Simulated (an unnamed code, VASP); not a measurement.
# NbTe in VASP and in the unnamed code

```
Nb Te
1.0
     3.70297    0.00000    0.00000
    -1.85149    3.20687    0.00000
     0.00000    0.00000    3.69421
Nb Te
1 1
Direct
  0.02070 0.02334 0.50544
  0.69982 0.33048 0.99155
```

Alike in both runs: task single point; functional PBE; k mesh 6 × 6 × 5; occupations fermi-dirac, width 0.05 eV; no spin polarisation.

```csv
,VASP,unnamed code
version,VASP 6.6.1,unnamed code
potentials or method,"VASP PAW PBE potentials, release 64 (Nb_sv, Te), cutoff 520 eV","plane waves, PAW"
valence electrons in the cell,19,29
```

```tsv
	VASP	unnamed code	unnamed code less VASP
pressure (GPa)	0.2	0.4	+0.22
traceless stress, the component that is largest in VASP (GPa)	-2.41	-2.46	-0.043
rms of the force components (eV/Å)	0.802	0.806	+0.0035
```

Atom by atom the forces differ by 0.004 eV/Å (rms over components). With one functional, cell and mesh, what is left measures potentials, basis and numerics. VASP's potentials hold 19 valence electrons a cell and the unnamed code's 29, so a difference there can come from the potentials and not from the codes. The unnamed code's warnings: stress scf threshold loose.

Neither program's run includes spin-orbit coupling.
